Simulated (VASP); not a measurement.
# Y2Se (P4/mmm) in VASP: single point with PBE

Aim: the single point of Y2Se with PBE.

Program: VASP 6.6.1. These are calculated values, not measurements. Logs are shortened: lines on timing, memory, paths and dates and some standing lists are left out, and cuts for length are marked.

**1. The cell of the first run**

The structure is tetragonal, space group P4/mmm (No. 123). Conventional cell: a = 8.351 Å, b = 8.351 Å, c = 3.256 Å, α = 90.00°, β = 90.00°, γ = 90.00°. Y (site symmetry m2m) has 1 Se at 2.62 Å and 3 Y at 3.12 to 3.26 Å within 3.5 Å. Within 4.5 Å of Se (site symmetry 4/mmm) lie 2 Se at 3.26 Å and 8 Y at 4.46 Å. Within 3.5 Å of Se (site symmetry 4/mmm) lie 4 Y at 2.62 Å and 2 Se at 3.26 Å.

The cell was generated, and may not be a known phase.

**2. Single point, PBE**

INCAR reads:

```
SYSTEM = Y2Se
  PREC = Accurate
  ENCUT = 500
  EDIFF = 1E-6
  ISMEAR = 0
  SIGMA = 0.2
  LREAL = .False.
  LASPH = .True.
  NELM = 120
  ALGO = Normal
  ISIF = 2
  LWAVE = .False.
  LCHARG = .False.
  GGA = PE
  NBANDS = 37
  GGA_COMPAT = .False.
```

KPOINTS reads:

```
Automatic mesh
0
Gamma
  3 3 3
  0 0 0
```

POSCAR reads:

```
Y2Se
1.0
    8.3506572467      0.0000000000      0.0000000000
    0.0000000000      8.3506572467      0.0000000000
    0.0000000000      0.0000000000      3.2558633389
Y Se
4 2
Direct
    0.1865175572      0.5000000000      0.0000000000
    0.8134824428      0.5000000000      0.0000000000
    0.5000000000      0.1865175572      0.0000000000
    0.5000000000      0.8134824428      0.0000000000
    0.0000000000      0.0000000000      0.0000000000
    0.5000000000      0.5000000000      0.0000000000
```

Potentials or basis: VASP PAW PBE potentials, release 64 (Y_sv, Se).

The run is started by

```bash
cat potpaw_PBE.64/Y_sv/POTCAR potpaw_PBE.64/Se/POTCAR > POTCAR
mpirun -np 1 vasp_std > vasp.out
```

OUTCAR:

```text
SYSTEM = Y2Se
   PREC = Accurate
   ENCUT = 500
   EDIFF = 1E-6
   ISMEAR = 0
   LREAL = .False.
   LASPH = .True.
   NELM = 120
   ISIF = 2
   GGA = PE

 ion  position               nearest neighbor table
   1  0.187  0.500  0.000-   6 2.62   2 3.12   4 3.70   3 3.70
   2  0.813  0.500  0.000-   6 2.62   1 3.12   4 3.70   3 3.70
   3  0.500  0.187  0.000-   6 2.62   4 3.12   1 3.70   2 3.70
   4  0.500  0.813  0.000-   6 2.62   3 3.12   1 3.70   2 3.70
   5  0.000  0.000  0.000-
   6  0.500  0.500  0.000-   1 2.62   2 2.62   3 2.62   4 2.62

  LATTYP: Found a simple tetragonal cell.
 ALAT       =     8.3506572467
 C/A-ratio  =     0.3898930638

  Lattice vectors:

 A1 = (   8.3506572467,   0.0000000000,   0.0000000000)
 A2 = (   0.0000000000,   8.3506572467,   0.0000000000)
 A3 = (   0.0000000000,   0.0000000000,   3.2558633389)

Analysis of symmetry for initial positions (statically):
=====================================================================
 Subroutine PRICEL returns:
 Original cell was already a primitive cell.

 Routine SETGRP: Setting up the symmetry group for a
 simple tetragonal supercell.

 Subroutine GETGRP returns: Found 16 space group operations
 (whereof 16 operations were pure point group operations)
 out of a pool of 16 trial point group operations.

The static configuration has the point symmetry D_4h.

Analysis of symmetry for dynamics (positions and initial velocities):
=====================================================================
 Subroutine PRICEL returns:
 Original cell was already a primitive cell.

 Routine SETGRP: Setting up the symmetry group for a
 simple tetragonal supercell.

 Subroutine GETGRP returns: Found 16 space group operations
 (whereof 16 operations were pure point group operations)
 out of a pool of 16 trial point group operations.

The dynamic configuration has the point symmetry D_4h.

 Subroutine INISYM returns: Found 16 space group operations
 (whereof 16 operations are pure point group operations),
 and found     1 'primitive' translations

----------------------------------------------------------------------------------------

                                     Primitive cell

  volume of cell :     227.0427

  direct lattice vectors                    reciprocal lattice vectors
     8.350657247  0.000000000  0.000000000     0.119751053  0.000000000  0.000000000
     0.000000000  8.350657247  0.000000000     0.000000000  0.119751053  0.000000000
     0.000000000  0.000000000  3.255863339     0.000000000  0.000000000  0.307138198

  length of vectors
     8.350657247  8.350657247  3.255863339     0.119751053  0.119751053  0.307138198

  position of ions in fractional coordinates (direct lattice)
     0.186517557  0.500000000  0.000000000
     0.813482443  0.500000000  0.000000000
     0.500000000  0.186517557  0.000000000
     0.500000000  0.813482443  0.000000000
     0.000000000  0.000000000  0.000000000
     0.500000000  0.500000000  0.000000000

  ion indices of the primitive-cell ions
   primitive index   ion index
                 1           1
                 2           2
                 3           3
                 4           4
                 5           5
                 6           6

----------------------------------------------------------------------------------------

 KPOINTS: Automatic mesh

Automatic generation of k-mesh.
 Grid dimensions read from file:
 generate k-points for:    3    3    3

 Generating k-lattice:

  Cartesian coordinates                     Fractional coordinates (reciprocal lattice)
     0.039917018  0.000000000  0.000000000     0.333333333  0.000000000  0.000000000
     0.000000000  0.039917018  0.000000000     0.000000000  0.333333333  0.000000000
     0.000000000  0.000000000  0.102379399     0.000000000  0.000000000  0.333333333

  Length of vectors
     0.039917018  0.039917018  0.102379399

  Shift w.r.t. Gamma in fractional coordinates (k-lattice)
     0.000000000  0.000000000  0.000000000

 Subroutine IBZKPT returns following result:
 ===========================================

 Found      6 irreducible k-points:

 Following reciprocal coordinates:
            Coordinates               Weight
  0.000000  0.000000  0.000000      1.000000
  0.333333  0.000000  0.000000      4.000000
  0.333333  0.333333  0.000000      4.000000
  0.000000  0.000000  0.333333      2.000000
  0.333333  0.000000  0.333333      8.000000
  0.333333  0.333333  0.333333      8.000000
   k-points           NKPTS =      6   k-points in BZ     NKDIM =      6   number of bands    NBANDS=     37
   number of dos      NEDOS =    301   number of ions     NIONS =      6
   total plane-waves  NPLWV =  98304
   dimension x,y,z NGX =    64 NGY =   64 NGZ =   24
   dimension x,y,z NGXF=   128 NGYF=  128 NGZF=   48
   ions per type =               4   2
   NGX,Y,Z   is equivalent  to a cutoff of  12.74, 12.74, 12.25 a.u.
   NGXF,Y,Z  is equivalent  to a cutoff of  25.48, 25.48, 24.51 a.u.
 SYSTEM =  Y2Se
   PREC   = accura    normal or accurate (medium, high low for compatibility)
   ISTART =      0    job   : 0-new  1-cont  2-samecut
   ICHARG =      2    charge: 1-file 2-atom 10-const
   ISPIN  =      1    spin polarized calculation?
   LNONCOLLINEAR =      F non collinear calculations
   LSORBIT =      F    spin-orbit coupling
   LASPH  =      T    aspherical Exc in radial PAW
   ENCUT  =  500.0 eV  36.75 Ry    6.06 a.u.  15.23 15.23  5.94*2*pi/ulx,y,z
   NELM   =    120;   NELMIN=  2; NELMDL= -5     # of ELM steps
   EDIFF  = 0.1E-05   stopping-criterion for ELM
   LREAL  =      F    real-space projection
   EDIFFG = 0.1E-04   stopping-criterion for IOM
   NSW    =      0    number of steps for IOM
   IBRION =     -1    ionic relax: 0-MD 1-quasi-New 2-CG
   NFREE  =      0    steps in history (QN), initial steepest desc. (CG)
   ISIF   =      2    stress and relaxation
   ISYM   =      2    0-nonsym 1-usesym 2-fastsym
   POTIM  = 0.5000    time-step for ionic-motion
   TEBEG  =    0.0;   TEEND  =   0.0 temperature during run
   PSTRESS=    0.0 pullay stress
   NELECT =      56.0000    total number of electrons
   NUPDOWN=      -1.0000    fix difference up-down
   EMIN   =  10.00;   EMAX   =-10.00  energy-range for DOS
   EFERMI =   0.00;   METHOD = LEGACY
   ISMEAR =     0;   SIGMA  =   0.20  broadening in eV -4-tet -1-fermi 0-gaus
   EFERMI_NEDOS =   21; number of points for ismear=-14 and -15
   IALGO  =     38    algorithm
   IMIX   =      4    mixing-type and parameters
     AMIX     =   0.40;   BMIX     =  1.00
     AMIX_MAG =   1.60;   BMIX_MAG =  1.00
  volume/ion in A,a.u.               =      37.84       255.36
  Fermi-wavevector in a.u.,A,eV,Ry     =   1.026680  1.940143 14.341512  1.054071
  Thomas-Fermi vector in A             =   2.160585
   LORBIT       =      0    0 simple, 1 ext, 2 COOP (PROOUT), +10 PAW based schemes
   GGA     = PE    functional components
   LHFCALC =     F    Hartree Fock is set to
   AEXX    =    0.0000 exact exchange contribution
   IVDW    =     0    specifies the selected vdW correction
   LEPSILON=     F    determine dielectric tensor
   LRPA    =     F    only Hartree local field effects (RPA)
 non-spin polarized calculation
 Gauss-broadening in eV      SIGMA  =   0.20
  energy-cutoff  :      500.00
  volume of cell :      227.04
 maximum number of plane-waves:      5777
 NGX is ok and might be reduce to    64

 number of electron      55.9999998 magnetization

 Free energy of the ion-electron system (eV)
  ---------------------------------------------------
  ext. energy  EPLUGINS =         0.00000000
  ---------------------------------------------------
  free energy    TOTEN  =       -30.15933292 eV

  energy without entropy =      -29.99326152  energy(sigma->0) =      -30.07629722

 E-fermi :   1.7983     XC(G=0):  -8.2797

 val. band max:        1.7620524751   @ k =   0.3333   0.3333   0.3333
 cond. band min:       1.8140842310   @ k =   0.0000   0.0000   0.3333
 fundamental gap:      0.0520317559
 Fermi energy:         1.7983442632

 k-point     1 :       0.0000    0.0000    0.0000
  band No.  band energies     occupation
      1     -41.4172      2.00000
      2     -41.4002      2.00000
      3     -41.3526      2.00000
      4     -41.3526      2.00000
      5     -21.8952      2.00000
      6     -21.6543      2.00000
[... 29 lines left out ...]
     36       3.7138      0.00000
     37       3.7554      0.00000

 k-point     2 :       0.3333    0.0000    0.0000
  band No.  band energies     occupation
      1     -41.4134      2.00000
      2     -41.4049      2.00000
      3     -41.3526      2.00000
      4     -41.3517      2.00000
      5     -21.8432      2.00000
      6     -21.7197      2.00000
[... 29 lines left out ...]
     36       3.7120      0.00000
     37       4.2494      0.00000

 k-point     3 :       0.3333    0.3333    0.0000
  band No.  band energies     occupation
      1     -41.4110      2.00000
      2     -41.4068      2.00000
      3     -41.3589      2.00000
      4     -41.3459      2.00000
      5     -21.8015      2.00000
      6     -21.7375      2.00000
[... 29 lines left out ...]
     36       3.7097      0.00000
     37       4.5978      0.00000

 k-point     4 :       0.0000    0.0000    0.3333
  band No.  band energies     occupation
      1     -41.3672      2.00000
      2     -41.3508      2.00000
      3     -41.3040      2.00000
      4     -41.3040      2.00000
      5     -21.8164      2.00000
      6     -21.5912      2.00000
[... 29 lines left out ...]
     36       3.4456      0.00000
     37       3.4456      0.00000

 k-point     5 :       0.3333    0.0000    0.3333
  band No.  band energies     occupation
      1     -41.3635      2.00000
      2     -41.3553      2.00000
      3     -41.3040      2.00000
      4     -41.3031      2.00000
      5     -21.7675      2.00000
      6     -21.6527      2.00000
[... 29 lines left out ...]
     36       3.5733      0.00000
     37       3.6230      0.00000

 k-point     6 :       0.3333    0.3333    0.3333
  band No.  band energies     occupation
      1     -41.3613      2.00000
      2     -41.3571      2.00000
      3     -41.3100      2.00000
      4     -41.2976      2.00000
      5     -21.7292      2.00000
      6     -21.6699      2.00000
[... 29 lines left out ...]
     36       3.7800      0.00000
     37       3.8769      0.00000

------------------------ aborting loop because EDIFF is reached ----------------------------------------

  FORCE on cell =-STRESS in cart. coord.  units (eV):
  Direction    XX          YY          ZZ          XY          YZ          ZX
  --------------------------------------------------------------------------------------
  -------------------------------------------------------------------------------------
  Total        0.2786320      0.2786320      0.2256265      0.0000000     -0.0000000     -0.0000000
  in kB        1.9662292      1.9662292      1.5921838      0.0000000     -0.0000000     -0.0000000
  external PRESSURE =       1.8415474 kB  Pullay stress =       0.0000000 kB

 VOLUME and BASIS-vectors are now :
 -----------------------------------------------------------------------------
  energy-cutoff  :      500.00
  volume of cell :      227.04
      direct lattice vectors                 reciprocal lattice vectors
     8.350657247  0.000000000  0.000000000     0.119751053  0.000000000  0.000000000
     0.000000000  8.350657247  0.000000000     0.000000000  0.119751053  0.000000000
     0.000000000  0.000000000  3.255863339     0.000000000  0.000000000  0.307138198

 POSITION                                       TOTAL-FORCE (eV/Angst)
 -----------------------------------------------------------------------------------
      1.55754      4.17533      0.00000        -0.062347      0.000000      0.000000
      6.79311      4.17533      0.00000         0.062347      0.000000      0.000000
      4.17533      1.55754      0.00000         0.000000     -0.062347     -0.000000
      4.17533      6.79311      0.00000         0.000000      0.062347      0.000000
      0.00000      0.00000      0.00000        -0.000000      0.000000      0.000000
      4.17533      4.17533      0.00000        -0.000000      0.000000      0.000000
 -----------------------------------------------------------------------------------
    total drift:                                0.000000     -0.000000      0.000000

  FREE ENERGIE OF THE ION-ELECTRON SYSTEM (eV)
  ---------------------------------------------------
  free  energy   TOTEN  =       -30.1593329236 eV

  energy  without entropy=      -29.9932615169  energy(sigma->0) =      -30.07629722
```

Run time: 79 s. Hardware: 1 thread of Intel Xeon 8481C, shared host; peak memory 0.31 GiB.

Results:

| Item | Value |
| --- | --- |
| Free energy | -30.1593 eV |
| Pressure | 0.2 GPa |
| Largest force | 0.062 eV/Å |
| Band gap on the k mesh | zero (bands 28 and 29 overlap by 0.14 eV) |

Forces on the atoms (eV/Å):
```
Y   -0.062  0.000  0.000
Y    0.062  0.000  0.000
Y    0.000 -0.062  0.000
Y    0.000  0.062  0.000
Se   0.000  0.000  0.000
Se   0.000  0.000  0.000
```

Caveat: the k points lie up to 0.64 Å⁻¹ apart.

The gap in the log of VASP goes by the Fermi energy; the results here count the filled bands.